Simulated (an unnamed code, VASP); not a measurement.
**Two plane-wave programs on Si3S2**

```
Si S
1.0
    -2.43939    2.43939    3.70106
     2.43939   -2.43939    3.70106
     2.43939    2.43939   -3.70106
Si S
3 2
Cartesian
  0.0000 0.0000 2.5422
  0.0000 0.0000 4.8600
  0.0000 0.0000 0.0000
  0.0000 2.4394 0.0000
  2.4394 0.0000 0.0000
```

Alike in both runs: functional PBE; k mesh 6 × 6 × 6; occupations gaussian, width 0.1 eV; no spin polarisation.

The unnamed code relaxed the structure, and its values are those at the end. VASP's run is a single point on that final structure, the one shown.

|  | VASP | unnamed code |
| --- | --- | --- |
| version | VASP 6.6.1 | unnamed code |
| potentials or method | VASP PAW PBE potentials, release 64 (Si, S) | scalar-relativistic, plane waves, PAW |
| plane-wave cutoff (eV) | 520 | 420 |
| valence electrons in the cell | 24 | 24 |

```csv
,VASP,unnamed code,unnamed code less VASP
gap on the k mesh at the Fermi level (eV),none,none,-
pressure (GPa),0.0,0.0,+0.05
rms of the force components (eV/Å),0.007,0.010,+0.0030
```

A gap of «none» marks a metal or a gap that the smearing closes. The functional is the same, so the differences come from potentials, cutoffs and numerics.

Time and hardware:

- unnamed code: 81 s of wall time on 1 thread of an AMD EPYC (Zen 3), started by `dft run input.yaml --threads 1 --pin off --max-ram 2560MiB --backend cpu --events-out ev --progress --plain --runs-dir out`.

Each time is that of a single run on a shared host, so it is rough. The unnamed code's time covers its whole relaxation, of 9 steps. The unnamed code was a development build.
